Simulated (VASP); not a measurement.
Runs of VASP 6.6.1 on CoW3. The structure is that of space group P4/mmm (No. 123), or close to it. The cells are those of the table. 

| cell | further INCAR settings | gap on the mesh (eV) | pressure (GPa) |
| --- | --- | --- | --- |
| a = 3.955, b = 3.955, c = 3.665 Å, 4 atoms | ALGO = Fast; EDIFF = 1e-06; NBANDS = 34 | none | 1.5 |
| a = 3.665, b = 3.665, c = 4.051 Å, 4 atoms | ALGO = Fast; EDIFF = 1e-07; NBANDS = 34 | none | 19.6 |
| a = 4.051, b = 4.051, c = 3.665 Å, 4 atoms | ALGO = Fast; EDIFF = 1e-07; NBANDS = 34 | none | (a) |
| a = 3.665, b = 3.665, c = 3.955 Å, 4 atoms | ALGO = Fast; EDIFF = 1e-07; NBANDS = 34 | none | 28.9 |

Alike in all rows: task single point; level PBEsol; potentials or basis VASP PAW PBE potentials, release 64 (Co, W_sv); no spin polarisation; k mesh 12 × 12 × 12; cutoff (eV) 520; smearing gaussian 0.15 eV.

Estimate the missing entries.

(a) -11.7.

Caveats: the PAW data sets were made with another functional, which shifts forces and pressure a little; spin-orbit coupling is left out, which moves the levels of the heavy elements; the run has no spin polarisation; the stress differs along the axes, from 15 to 22 GPa (at least some runs); the cell stands under tension (at least some runs); the stress differs along the axes, from 25 to 31 GPa (at least some runs).

A k mesh can miss the band edges, and the runs leave out spin-orbit coupling on W.

A gap of «none» marks levels without a gap at the run's occupations.

Time and hardware: 4 timed runs behind this (PBEsol single point; inputs of 4 atoms) needed 3.7 to 7.6 min of wall time each, on one MPI rank of Intel Xeon 6975P-C (Granite Rapids). Launch command: `mpirun -np 1 vasp_std > vasp.out`. The hosts were shared with other jobs, which can slow a run.
